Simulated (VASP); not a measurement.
# AlN (F-43m) in VASP: a series of runs

AlN is run at these levels: LDA; tasks: relaxation of cell and atoms, single point.

Program: VASP 6.6.1. These are calculated values, not measurements. Logs are shortened: lines on timing, memory, paths and dates and some standing lists are left out, and cuts for length are marked.

### 1 The cell of the first run

It takes space group F-43m (No. 216, cubic). Conventional cell: a = 4.368 Å, b = 4.368 Å, c = 4.368 Å, α = 90.00°, β = 90.00°, γ = 90.00°. Within 2.5 Å of Al (site symmetry -43m) lie 4 N at 1.89 Å. Within 2.5 Å of N (site symmetry -43m) lie 4 Al at 1.89 Å.

### 2 Relaxation of cell and atoms, LDA

INCAR reads:

```
PREC = Accurate ; ENCUT = 600
EDIFF = 1E-7 ; ISMEAR = 0
SIGMA = 0.02 ; LREAL = F
LASPH = T ; NELM = 120
ALGO = Normal ; ISIF = 3
LWAVE = F ; LCHARG = F
IBRION = 2 ; NSW = 100
EDIFFG = -0.002 ; GGA_COMPAT = F
NELMIN = 4
```

KPOINTS reads:

```
Automatic mesh
0
Gamma
  10 10 10
```

POSCAR reads:

```
AlN
1.0
    0.0000000000      2.1839935596      2.1839935596
    2.1839935596      0.0000000000      2.1839935596
    2.1839935596      2.1839935596      0.0000000000
Al N
1 1
Direct
    0.0000000000      0.0000000000      0.0000000000
    0.7500000000      0.7500000000      0.7500000000
```

Potentials or basis: VASP PAW LDA potentials, release 64 (Al, N).

Started as:

```bash
$ cat potpaw_LDA.64/Al/POTCAR potpaw_LDA.64/N/POTCAR > POTCAR
$ mpirun -np 1 vasp_std > vasp.out
```

OUTCAR:

```text
PREC = Accurate
   ENCUT = 600
   EDIFF = 1E-7
   ISMEAR = 0
   LREAL = F
   LASPH = T
   NELM = 120
   ISIF = 3
   IBRION = 2
   NSW = 100
   EDIFFG = -0.002
   NELMIN = 4

 ion  position               nearest neighbor table
   1  0.000  0.000  0.000-   2 1.89   2 1.89   2 1.89   2 1.89
   2  0.750  0.750  0.750-   1 1.89   1 1.89   1 1.89   1 1.89

  LATTYP: Found a face centered cubic cell.
 ALAT       =     4.3679871192

  Lattice vectors:

 A1 = (   0.0000000000,   2.1839935596,   2.1839935596)
 A2 = (   2.1839935596,   0.0000000000,   2.1839935596)
 A3 = (   2.1839935596,   2.1839935596,   0.0000000000)

Analysis of symmetry for initial positions (statically):
=====================================================================
 Subroutine PRICEL returns:
 Original cell was already a primitive cell.

 Routine SETGRP: Setting up the symmetry group for a
 face centered cubic supercell.

 Subroutine GETGRP returns: Found 24 space group operations
 (whereof 24 operations were pure point group operations)
 out of a pool of 48 trial point group operations.

The static configuration has the point symmetry T_d .

Analysis of symmetry for dynamics (positions and initial velocities):
=====================================================================
 Subroutine PRICEL returns:
 Original cell was already a primitive cell.

 Routine SETGRP: Setting up the symmetry group for a
 face centered cubic supercell.

 Subroutine GETGRP returns: Found 24 space group operations
 (whereof 24 operations were pure point group operations)
 out of a pool of 48 trial point group operations.

The dynamic configuration has the point symmetry T_d .

 Subroutine INISYM returns: Found 24 space group operations
 (whereof 24 operations are pure point group operations),
 and found     1 'primitive' translations

----------------------------------------------------------------------------------------

                                     Primitive cell

  volume of cell :      20.8345

  direct lattice vectors                    reciprocal lattice vectors
     0.000000000  2.183993560  2.183993560    -0.228938404  0.228938404  0.228938404
     2.183993560  0.000000000  2.183993560     0.228938404 -0.228938404  0.228938404
     2.183993560  2.183993560  0.000000000     0.228938404  0.228938404 -0.228938404

  length of vectors
     3.088633312  3.088633312  3.088633312     0.396532948  0.396532948  0.396532948

  position of ions in fractional coordinates (direct lattice)
     0.000000000  0.000000000  0.000000000
     0.750000000  0.750000000  0.750000000

  ion indices of the primitive-cell ions
   primitive index   ion index
                 1           1
                 2           2

----------------------------------------------------------------------------------------

 KPOINTS: Automatic mesh

Automatic generation of k-mesh.
 Grid dimensions read from file:
 generate k-points for:   10   10   10

 Generating k-lattice:

  Cartesian coordinates                     Fractional coordinates (reciprocal lattice)
    -0.022893840  0.022893840  0.022893840     0.100000000  0.000000000  0.000000000
     0.022893840 -0.022893840  0.022893840     0.000000000  0.100000000  0.000000000
     0.022893840  0.022893840 -0.022893840     0.000000000  0.000000000  0.100000000

  Length of vectors
     0.039653295  0.039653295  0.039653295

  Shift w.r.t. Gamma in fractional coordinates (k-lattice)
     0.000000000  0.000000000  0.000000000

 Subroutine IBZKPT returns following result:
 ===========================================

 Found     47 irreducible k-points:

 Following reciprocal coordinates:
            Coordinates               Weight
  0.000000  0.000000  0.000000      1.000000
  0.100000  0.000000  0.000000      8.000000
  0.200000  0.000000  0.000000      8.000000
  0.300000  0.000000  0.000000      8.000000
  0.400000  0.000000  0.000000      8.000000
  0.500000  0.000000  0.000000      4.000000
[... 16 lines left out ...]
  0.300000  0.300000  0.000000      6.000000
  0.400000  0.300000  0.000000     24.000000
 [... further k-points ...]
   k-points           NKPTS =     47   k-points in BZ     NKDIM =     47   number of bands    NBANDS=      8
   number of dos      NEDOS =    301   number of ions     NIONS =      2
   total plane-waves  NPLWV =  21952
   dimension x,y,z NGX =    28 NGY =   28 NGZ =   28
   dimension x,y,z NGXF=    56 NGYF=   56 NGZF=   56
   ions per type =               1   1
   NGX,Y,Z   is equivalent  to a cutoff of  15.07, 15.07, 15.07 a.u.
   NGXF,Y,Z  is equivalent  to a cutoff of  30.14, 30.14, 30.14 a.u.
 SYSTEM =  unknown system
   PREC   = accura    normal or accurate (medium, high low for compatibility)
   ISTART =      0    job   : 0-new  1-cont  2-samecut
   ICHARG =      2    charge: 1-file 2-atom 10-const
   ISPIN  =      1    spin polarized calculation?
   LNONCOLLINEAR =      F non collinear calculations
   LSORBIT =      F    spin-orbit coupling
   LASPH  =      T    aspherical Exc in radial PAW
   ENCUT  =  600.0 eV  44.10 Ry    6.64 a.u.   6.17  6.17  6.17*2*pi/ulx,y,z
   NELM   =    120;   NELMIN=  4; NELMDL= -5     # of ELM steps
   EDIFF  = 0.1E-06   stopping-criterion for ELM
   LREAL  =      F    real-space projection
   EDIFFG = -.2E-02   stopping-criterion for IOM
   NSW    =    100    number of steps for IOM
   IBRION =      2    ionic relax: 0-MD 1-quasi-New 2-CG
   NFREE  =      1    steps in history (QN), initial steepest desc. (CG)
   ISIF   =      3    stress and relaxation
   ISYM   =      2    0-nonsym 1-usesym 2-fastsym
   POTIM  = 0.5000    time-step for ionic-motion
   TEBEG  =    0.0;   TEEND  =   0.0 temperature during run
   PSTRESS=    0.0 pullay stress
   NELECT =       8.0000    total number of electrons
   NUPDOWN=      -1.0000    fix difference up-down
   EMIN   =  10.00;   EMAX   =-10.00  energy-range for DOS
   EFERMI =   0.00;   METHOD = LEGACY
   ISMEAR =     0;   SIGMA  =   0.02  broadening in eV -4-tet -1-fermi 0-gaus
   EFERMI_NEDOS =   21; number of points for ismear=-14 and -15
   IALGO  =     38    algorithm
   IMIX   =      4    mixing-type and parameters
     AMIX     =   0.40;   BMIX     =  1.00
     AMIX_MAG =   1.60;   BMIX_MAG =  1.00
  volume/ion in A,a.u.               =      10.42        70.30
  Fermi-wavevector in a.u.,A,eV,Ry     =   1.189899  2.248583 19.263943  1.415860
  Thomas-Fermi vector in A             =   2.325996
   LORBIT       =      0    0 simple, 1 ext, 2 COOP (PROOUT), +10 PAW based schemes
   GGA     = CA    functional components
   LHFCALC =     F    Hartree Fock is set to
   AEXX    =    0.0000 exact exchange contribution
   IVDW    =     0    specifies the selected vdW correction
   LEPSILON=     F    determine dielectric tensor
   LRPA    =     F    only Hartree local field effects (RPA)
 conjugate gradient relaxation of ions
 non-spin polarized calculation
 Gauss-broadening in eV      SIGMA  =   0.02
  energy-cutoff  :      600.00
  volume of cell :       20.83
 maximum number of plane-waves:       725
 NGX is ok and might be reduce to    28

--------------------------------------- Ionic step        1  -------------------------------------------

 number of electron       8.0000000 magnetization

 Free energy of the ion-electron system (eV)
  ---------------------------------------------------
  ext. energy  EPLUGINS =         0.00000000
  ---------------------------------------------------
  free energy    TOTEN  =       -16.37346344 eV

  energy without entropy =      -16.37346344  energy(sigma->0) =      -16.37346344

------------------------ aborting loop because EDIFF is reached ----------------------------------------

  FORCE on cell =-STRESS in cart. coord.  units (eV):
  Direction    XX          YY          ZZ          XY          YZ          ZX
  --------------------------------------------------------------------------------------
  -------------------------------------------------------------------------------------
  Total       -0.4045754     -0.4045754     -0.4045754     -0.0000000      0.0000000      0.0000000
  in kB      -31.1118590    -31.1118590    -31.1118590     -0.0000000      0.0000000      0.0000000
  external PRESSURE =     -31.1118590 kB  Pullay stress =       0.0000000 kB

 VOLUME and BASIS-vectors are now :
 -----------------------------------------------------------------------------
  energy-cutoff  :      600.00
  volume of cell :       20.83
      direct lattice vectors                 reciprocal lattice vectors
     0.000000000  2.183993560  2.183993560    -0.228938404  0.228938404  0.228938404
     2.183993560  0.000000000  2.183993560     0.228938404 -0.228938404  0.228938404
     2.183993560  2.183993560  0.000000000     0.228938404  0.228938404 -0.228938404
[... 37 lines left out ...]
 POSITION                                       TOTAL-FORCE (eV/Angst)
 -----------------------------------------------------------------------------------
      4.32536      4.32536      4.32536        -0.000000     -0.000000     -0.000000
      3.24402      3.24402      3.24402         0.000000      0.000000      0.000000
 -----------------------------------------------------------------------------------
    total drift:                                0.000000      0.000000     -0.000000

  FREE ENERGIE OF THE ION-ELECTRON SYSTEM (eV)
  ---------------------------------------------------
  free  energy   TOTEN  =       -16.3737761922 eV

  energy  without entropy=      -16.3737761922  energy(sigma->0) =      -16.37377619

--------------------------------------- Ionic step        3  -------------------------------------------

 number of electron       8.0000000 magnetization

 Free energy of the ion-electron system (eV)
  ---------------------------------------------------
  ext. energy  EPLUGINS =         0.00000000
  ---------------------------------------------------
  free energy    TOTEN  =       -16.37654217 eV

  energy without entropy =      -16.37654217  energy(sigma->0) =      -16.37654217

 E-fermi :   6.0231     XC(G=0): -11.3323

 val. band max:        5.8518887412   @ k =   0.0000   0.0000   0.0000
 cond. band min:       9.0818263962   @ k =   0.5000   0.5000   0.0000
 fundamental gap:      3.2299376550
 Fermi energy:         6.0231383615

 k-point     1 :       0.0000    0.0000    0.0000
  band No.  band energies     occupation
      1      -9.0604      2.00000
      2       5.8519      2.00000
      3       5.8519      2.00000
      4       5.8519      2.00000
      5      10.2223      0.00000
      6      18.3349      0.00000
      7      18.3349      0.00000
      8      18.3349      0.00000

 k-point     2 :       0.1000    0.0000    0.0000
  band No.  band energies     occupation
      1      -8.9081      2.00000
      2       5.0460      2.00000
      3       5.7995      2.00000
      4       5.7995      2.00000
      5      10.8618      0.00000
      6      17.9531      0.00000
      7      18.4696      0.00000
      8      18.4696      0.00000
[... 221 lines left out ...]
 k-point    23 :       0.3000    0.3000    0.0000
  band No.  band energies     occupation
      1      -7.4429      2.00000
      2       2.3162      2.00000
      3       4.5864      2.00000
      4       4.5864      2.00000
      5      11.1469      0.00000
      6      15.4534      0.00000
      7      17.7577      0.00000
      8      20.2973      0.00000

 k-point    24 :       0.4000    0.3000    0.0000
  band No.  band energies     occupation
      1      -6.9498      2.00000
      2       1.6543      2.00000
      3       4.1125      2.00000
      4       4.4202      2.00000
      5      10.7090      0.00000
      6      15.2877      0.00000
      7      18.1303      0.00000
      8      20.3835      0.00000

 [... further k-points ...]
[... 5 lines left out ...]
  --------------------------------------------------------------------------------------
  -------------------------------------------------------------------------------------
  Total       -0.0014672     -0.0014672     -0.0014672      0.0000000      0.0000000      0.0000000
  in kB       -0.1145531     -0.1145531     -0.1145531      0.0000000      0.0000000      0.0000000
  external PRESSURE =      -0.1145531 kB  Pullay stress =       0.0000000 kB

 VOLUME and BASIS-vectors are now :
 -----------------------------------------------------------------------------
  energy-cutoff  :      600.00
  volume of cell :       20.52
      direct lattice vectors                 reciprocal lattice vectors
    -0.000000000  2.172996808  2.172996808    -0.230096979  0.230096979  0.230096979
     2.172996808  0.000000000  2.172996808     0.230096979 -0.230096979  0.230096979
     2.172996808  2.172996808  0.000000000     0.230096979  0.230096979 -0.230096979

 POSITION                                       TOTAL-FORCE (eV/Angst)
 -----------------------------------------------------------------------------------
      0.00000      0.00000      0.00000        -0.000000     -0.000000     -0.000000
      3.25950      3.25950      3.25950         0.000000      0.000000      0.000000
 -----------------------------------------------------------------------------------
    total drift:                                0.000000      0.000000      0.000000

  FREE ENERGIE OF THE ION-ELECTRON SYSTEM (eV)
  ---------------------------------------------------
  free  energy   TOTEN  =       -16.3765421724 eV

  energy  without entropy=      -16.3765421724  energy(sigma->0) =      -16.37654217

 reached required accuracy - stopping structural energy minimisation
```

Run time: 24 s. Hardware: 1 thread of Intel Xeon 8481C, shared host; peak memory 0.14 GiB.

Results:

```
Free energy                           : -16.3765 eV
Relaxed volume                        : 10.26 Å³/atom
Relaxed cell                          : a = 3.073 Å, b = 3.073 Å, c = 3.073 Å, α = 60.00°, β = 60.00°, γ = 60.00°
Space group after relaxing (to 0.1 Å) : F-43m (No. 216)
Energy gained by relaxing             : 1.5 meV/atom
Ionic steps                           : 3
Pressure after relaxing               : 0.0 GPa
Band gap on the k mesh                : 3.23 eV (least direct gap 4.37 eV)
```

Step by step:
```csv
step,energy change (eV),largest force (eV/Å),pressure (GPa),volume (Å³)
1,0.0000,0.0000,-3.11,20.83
2,-0.0003,0.0000,3.10,20.23
3,-0.0031,0.0000,-0.01,20.52
```

Final structure:
```xyz
2
Lattice="0.0000 2.1730 2.1730 2.1730 0.0000 2.1730 2.1730 2.1730 0.0000" Properties=species:S:1:pos:R:3 pbc="T T T"
Al    0.0000    0.0000    0.0000
N     3.2595    3.2595    3.2595
```

Levels at points of the mesh, in eV from the valence-band top:
```
           k point  band 1  band 2  band 3  band 4  band 5  band 6  band 7  band 8
(0.00, 0.00, 0.00)  -14.91    0.00    0.00    0.00    4.37   12.48   12.48   12.48
(0.50, 0.00, 0.00)  -12.75   -5.97   -0.49   -0.49    7.41    9.87   11.06   11.06
(0.50, 0.50, 0.00)  -12.07   -5.00   -1.81   -1.81    3.23    8.50   13.96   15.68
```

A k mesh can miss the band edges.

(Part 1 of 2 ends here.)
